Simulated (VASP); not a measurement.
# NiF4 (P-43m) in VASP: single point with PBE

Aim: the single point of NiF4 with PBE.

All numbers are computed with VASP 6.6.1; they aren't measurements. Logs are shortened: lines on timing, memory, paths and dates and some standing lists are left out, and cuts for length are marked.

## Step 1: The cell of the first run

It takes space group P-43m (No. 215, cubic). Conventional cell: a = 4.355 Å, b = 4.355 Å, c = 4.355 Å, α = 90.00°, β = 90.00°, γ = 90.00°. Within 2.3 Å of Ni (site symmetry -43m) lie 4 F at 1.75 Å. F (site symmetry 3m) has 1 Ni at 1.75 Å within 2.3 Å.

The cell was generated, and may not be a known phase.

## Step 2: Single point, PBE, collinear spin, ferromagnetic start

INCAR

```
SYSTEM = NiF4
ALGO = Normal ; EDIFF = 1E-6
ENCUT = 600 ; GGA = PE
GGA_COMPAT = .FALSE. ; ISIF = 2
ISMEAR = 0 ; ISPIN = 2
LASPH = .TRUE. ; LCHARG = .FALSE.
LMAXMIX = 4 ; LORBIT = 11
LREAL = .FALSE. ; LWAVE = .FALSE.
MAGMOM = 2 0 0 0 0 ; NBANDS = 31
NELM = 200 ; PREC = Accurate
SIGMA = 0.15
```

KPOINTS

```
k-points
0
G
  3 3 3
  0 0 0
```

POSCAR

```
NiF4
1.0
    4.3551024246      0.0000000000      0.0000000000
    0.0000000000      4.3551024246      0.0000000000
    0.0000000000      0.0000000000      4.3551024246
Ni F
1 4
Direct
    0.0000000000      0.0000000000      0.0000000000
    0.2324173425      0.2324173425      0.2324173425
    0.7675826575      0.7675826575      0.2324173425
    0.2324173425      0.7675826575      0.7675826575
    0.7675826575      0.2324173425      0.7675826575
```

Potentials or basis: VASP PAW PBE potentials, release 64 (Ni, F).

Launch:

```console
cat potpaw_PBE.64/Ni/POTCAR potpaw_PBE.64/F/POTCAR > POTCAR
mpirun -np 1 vasp_std > vasp.out
```

OUTCAR:

```text
SYSTEM = NiF4
   EDIFF = 1E-6
   ENCUT = 600
   GGA = PE
   ISIF = 2
   ISMEAR = 0
   ISPIN = 2
   LASPH = .TRUE.
   LORBIT = 11
   LREAL = .FALSE.
   NELM = 200
   PREC = Accurate

 ion  position               nearest neighbor table
   1  0.000  0.000  0.000-   2 1.75   3 1.75   4 1.75   5 1.75
   2  0.232  0.232  0.232-   1 1.75
   3  0.768  0.768  0.232-   1 1.75
   4  0.232  0.768  0.768-   1 1.75
   5  0.768  0.232  0.768-   1 1.75

  LATTYP: Found a simple cubic cell.
 ALAT       =     4.3551024246

  Lattice vectors:

 A1 = (   4.3551024246,   0.0000000000,   0.0000000000)
 A2 = (   0.0000000000,   4.3551024246,   0.0000000000)
 A3 = (   0.0000000000,   0.0000000000,   4.3551024246)

Analysis of symmetry for initial positions (statically):
=====================================================================
 Subroutine PRICEL returns:
 Original cell was already a primitive cell.

 Routine SETGRP: Setting up the symmetry group for a
 simple cubic supercell.

 Subroutine GETGRP returns: Found 24 space group operations
 (whereof 24 operations were pure point group operations)
 out of a pool of 48 trial point group operations.

The static configuration has the point symmetry T_d .

Analysis of symmetry for dynamics (positions and initial velocities):
=====================================================================
 Subroutine PRICEL returns:
 Original cell was already a primitive cell.

 Routine SETGRP: Setting up the symmetry group for a
 simple cubic supercell.

 Subroutine GETGRP returns: Found 24 space group operations
 (whereof 24 operations were pure point group operations)
 out of a pool of 48 trial point group operations.

The dynamic configuration has the point symmetry T_d .

Analysis of structural, dynamic, and magnetic symmetry:
=====================================================================
 Subroutine PRICEL returns:
 Original cell was already a primitive cell.

 Routine SETGRP: Setting up the symmetry group for a
 simple cubic supercell.

 Subroutine GETGRP returns: Found 24 space group operations
 (whereof 24 operations were pure point group operations)
 out of a pool of 48 trial point group operations.

The overall configuration has the point symmetry T_d .

 Subroutine INISYM returns: Found 24 space group operations
 (whereof 24 operations are pure point group operations),
 and found     1 'primitive' translations

----------------------------------------------------------------------------------------

                                     Primitive cell

  volume of cell :      82.6029

  direct lattice vectors                    reciprocal lattice vectors
     4.355102425  0.000000000  0.000000000     0.229615725  0.000000000  0.000000000
     0.000000000  4.355102425  0.000000000     0.000000000  0.229615725  0.000000000
     0.000000000  0.000000000  4.355102425     0.000000000  0.000000000  0.229615725

  length of vectors
     4.355102425  4.355102425  4.355102425     0.229615725  0.229615725  0.229615725

  position of ions in fractional coordinates (direct lattice)
     0.000000000  0.000000000  0.000000000
     0.232417342  0.232417342  0.232417342
     0.767582658  0.767582658  0.232417342
     0.232417342  0.767582658  0.767582658
     0.767582658  0.232417342  0.767582658

  ion indices of the primitive-cell ions
   primitive index   ion index
                 1           1
                 2           2
                 3           3
                 4           4
                 5           5

----------------------------------------------------------------------------------------

 KPOINTS: k-points

Automatic generation of k-mesh.
 Grid dimensions read from file:
 generate k-points for:    3    3    3

 Generating k-lattice:

  Cartesian coordinates                     Fractional coordinates (reciprocal lattice)
     0.076538575  0.000000000  0.000000000     0.333333333  0.000000000  0.000000000
     0.000000000  0.076538575  0.000000000     0.000000000  0.333333333  0.000000000
     0.000000000  0.000000000  0.076538575     0.000000000  0.000000000  0.333333333

  Length of vectors
     0.076538575  0.076538575  0.076538575

  Shift w.r.t. Gamma in fractional coordinates (k-lattice)
     0.000000000  0.000000000  0.000000000

 Subroutine IBZKPT returns following result:
 ===========================================

 Found      4 irreducible k-points:

 Following reciprocal coordinates:
            Coordinates               Weight
  0.000000  0.000000  0.000000      1.000000
  0.333333  0.000000  0.000000      6.000000
  0.333333  0.333333  0.000000     12.000000
  0.333333  0.333333  0.333333      8.000000
   k-points           NKPTS =      4   k-points in BZ     NKDIM =      4   number of bands    NBANDS=     31
   number of dos      NEDOS =    301   number of ions     NIONS =      5
   total plane-waves  NPLWV =  46656
   dimension x,y,z NGX =    36 NGY =   36 NGZ =   36
   dimension x,y,z NGXF=    72 NGYF=   72 NGZF=   72
   ions per type =               1   4
   NGX,Y,Z   is equivalent  to a cutoff of  13.74, 13.74, 13.74 a.u.
   NGXF,Y,Z  is equivalent  to a cutoff of  27.48, 27.48, 27.48 a.u.
 SYSTEM =  NiF4
   PREC   = accura    normal or accurate (medium, high low for compatibility)
   ISTART =      0    job   : 0-new  1-cont  2-samecut
   ICHARG =      2    charge: 1-file 2-atom 10-const
   ISPIN  =      2    spin polarized calculation?
   LNONCOLLINEAR =      F non collinear calculations
   LSORBIT =      F    spin-orbit coupling
   LASPH  =      T    aspherical Exc in radial PAW
   ENCUT  =  600.0 eV  44.10 Ry    6.64 a.u.   8.70  8.70  8.70*2*pi/ulx,y,z
   NELM   =    200;   NELMIN=  2; NELMDL= -5     # of ELM steps
   EDIFF  = 0.1E-05   stopping-criterion for ELM
   LREAL  =      F    real-space projection
   EDIFFG = 0.1E-04   stopping-criterion for IOM
   NSW    =      0    number of steps for IOM
   IBRION =     -1    ionic relax: 0-MD 1-quasi-New 2-CG
   NFREE  =      0    steps in history (QN), initial steepest desc. (CG)
   ISIF   =      2    stress and relaxation
   ISYM   =      2    0-nonsym 1-usesym 2-fastsym
   POTIM  = 0.5000    time-step for ionic-motion
   TEBEG  =    0.0;   TEEND  =   0.0 temperature during run
   PSTRESS=    0.0 pullay stress
   NELECT =      38.0000    total number of electrons
   NUPDOWN=      -1.0000    fix difference up-down
   EMIN   =  10.00;   EMAX   =-10.00  energy-range for DOS
   EFERMI =   0.00;   METHOD = LEGACY
   ISMEAR =     0;   SIGMA  =   0.15  broadening in eV -4-tet -1-fermi 0-gaus
   EFERMI_NEDOS =   21; number of points for ismear=-14 and -15
   IALGO  =     38    algorithm
   IMIX   =      4    mixing-type and parameters
     AMIX     =   0.40;   BMIX     =  1.00
     AMIX_MAG =   1.60;   BMIX_MAG =  1.00
  volume/ion in A,a.u.               =      16.52       111.49
  Fermi-wavevector in a.u.,A,eV,Ry     =   1.263779  2.388195 21.730359  1.597136
  Thomas-Fermi vector in A             =   2.397118
   LORBIT       =     11    0 simple, 1 ext, 2 COOP (PROOUT), +10 PAW based schemes
   GGA     = PE    functional components
   LHFCALC =     F    Hartree Fock is set to
   AEXX    =    0.0000 exact exchange contribution
   IVDW    =     0    specifies the selected vdW correction
   LEPSILON=     F    determine dielectric tensor
   LRPA    =     F    only Hartree local field effects (RPA)
 spin polarized calculation
 Gauss-broadening in eV      SIGMA  =   0.15
  energy-cutoff  :      600.00
  volume of cell :       82.60
 maximum number of plane-waves:      2777
 NGX is ok and might be reduce to    36

 number of electron      38.0000017 magnetization       4.0001877

 Free energy of the ion-electron system (eV)
  ---------------------------------------------------
  ext. energy  EPLUGINS =         0.00000000
  ---------------------------------------------------
  free energy    TOTEN  =       -18.40474558 eV

  energy without entropy =      -18.35306096  energy(sigma->0) =      -18.37890327

 E-fermi :  -3.4047     XC(G=0):  -7.9843

 val. band max:       -3.4766248128   @ k =   0.3333   0.3333   0.0000
 cond. band min:      -3.3362290651   @ k =   0.3333   0.3333   0.0000
 fundamental gap:      0.1403957477
 Fermi energy:        -3.4046716831

 spin component 1

 k-point     1 :       0.0000    0.0000    0.0000
  band No.  band energies     occupation
      1     -25.2272      1.00000
      2     -24.8115      1.00000
      3     -24.8115      1.00000
      4     -24.8115      1.00000
      5      -8.8349      1.00000
      6      -8.8349      1.00000
[... 125 lines left out ...]
     30      15.1038      0.00000
     31      15.5637      0.00000
 Fermi energy:        -3.4046716831

 spin component 2

 k-point     1 :       0.0000    0.0000    0.0000
  band No.  band energies     occupation
      1     -24.4488      1.00000
      2     -23.9969      1.00000
      3     -23.9969      1.00000
      4     -23.9969      1.00000
      5      -7.1255      1.00000
      6      -7.1255      1.00000
[... 125 lines left out ...]
     30      15.5089      0.00000
     31      15.8391      0.00000

------------------------ aborting loop because EDIFF is reached ----------------------------------------

  FORCE on cell =-STRESS in cart. coord.  units (eV):
  Direction    XX          YY          ZZ          XY          YZ          ZX
  --------------------------------------------------------------------------------------
  -------------------------------------------------------------------------------------
  Total        0.4240022      0.4240022      0.4240022      0.0000000      0.0000000      0.0000000
  in kB        8.2240097      8.2240097      8.2240097      0.0000000      0.0000000      0.0000000
  external PRESSURE =       8.2240097 kB  Pullay stress =       0.0000000 kB

 VOLUME and BASIS-vectors are now :
 -----------------------------------------------------------------------------
  energy-cutoff  :      600.00
  volume of cell :       82.60
      direct lattice vectors                 reciprocal lattice vectors
     4.355102425  0.000000000  0.000000000     0.229615725  0.000000000  0.000000000
     0.000000000  4.355102425  0.000000000     0.000000000  0.229615725  0.000000000
     0.000000000  0.000000000  4.355102425     0.000000000  0.000000000  0.229615725

 POSITION                                       TOTAL-FORCE (eV/Angst)
 -----------------------------------------------------------------------------------
      0.00000      0.00000      0.00000         0.000000      0.000000     -0.000000
      1.01220      1.01220      1.01220         0.078206      0.078206      0.078206
      3.34290      3.34290      1.01220        -0.078206     -0.078206      0.078206
      1.01220      3.34290      3.34290         0.078206     -0.078206     -0.078206
      3.34290      1.01220      3.34290        -0.078206      0.078206     -0.078206
 -----------------------------------------------------------------------------------
    total drift:                                0.000000      0.000000      0.000000

  FREE ENERGIE OF THE ION-ELECTRON SYSTEM (eV)
  ---------------------------------------------------
  free  energy   TOTEN  =       -18.4047455799 eV

  energy  without entropy=      -18.3530609575  energy(sigma->0) =      -18.37890327

 total charge

# of ion       s       p       d       tot
------------------------------------------
    1        0.465   0.685   8.010   9.160
    2        1.745   4.236   0.000   5.981
    3        1.745   4.236   0.000   5.981
    4        1.745   4.236   0.000   5.981
    5        1.745   4.236   0.000   5.981
--------------------------------------------------
tot          7.447  17.629   8.010  33.086

 magnetization (x)

# of ion       s       p       d       tot
------------------------------------------
    1       -0.013   0.062   2.090   2.139
    2        0.003   0.410   0.000   0.413
    3        0.003   0.410   0.000   0.413
    4        0.003   0.410   0.000   0.413
    5        0.003   0.410   0.000   0.413
--------------------------------------------------
tot         -0.002   1.704   2.090   3.791
```

Run time: 32 s. Hardware: 1 thread of Intel Xeon (Emerald Rapids), shared host; peak memory 0.24 GiB.

What came out:

| Quantity | Value |
| --- | --- |
| Free energy | -18.4047 eV |
| Pressure | 0.8 GPa |
| Largest force | 0.135 eV/Å |
| Band gap on the k mesh | zero (filled and empty bands overlap) |
| Net moment | 4.00 μB per cell |
| Site moments | Ni +2.14; F +0.41 μB |
| Valence electrons inside the program's atomic spheres | Ni 9.16; F 5.98 |

Forces in eV/Å, atoms in the order of the input:
```
Ni   0.000  0.000  0.000
F    0.078  0.078  0.078
F   -0.078 -0.078  0.078
F    0.078 -0.078 -0.078
F   -0.078  0.078 -0.078
```

Levels at points of the mesh, in eV from the Fermi level:
Spin up:
```csv
k point,band 19,band 20,band 21,band 22,band 23,band 24
"(0.00, 0.00, 0.00)",-0.61,-0.61,-0.61,6.40,12.24,12.24
```
Spin down:
| k point | band 13 | band 14 | band 15 | band 16 | band 17 | band 18 | band 19 | band 20 | band 21 | band 22 |
| --- | --- | --- | --- | --- | --- | --- | --- | --- | --- | --- |
| (0.00, 0.00, 0.00) | -1.66 | -1.37 | -1.37 | -1.37 | -0.27 | -0.27 | 1.23 | 1.23 | 1.23 | 6.73 |

Caveat: the k points lie up to 0.48 Å⁻¹ apart; a cell with one magnetic atom can't hold antiferromagnetic order, which such compounds often take; semilocal functionals often make such compounds metallic where correlation or magnetic order opens a gap, which also shifts bond lengths. With open d or f shells a metallic result of PBE can be an artefact of self-interaction; +U or a hybrid may open a gap.

The gap in the log of VASP goes by the Fermi energy; the results here count the filled bands.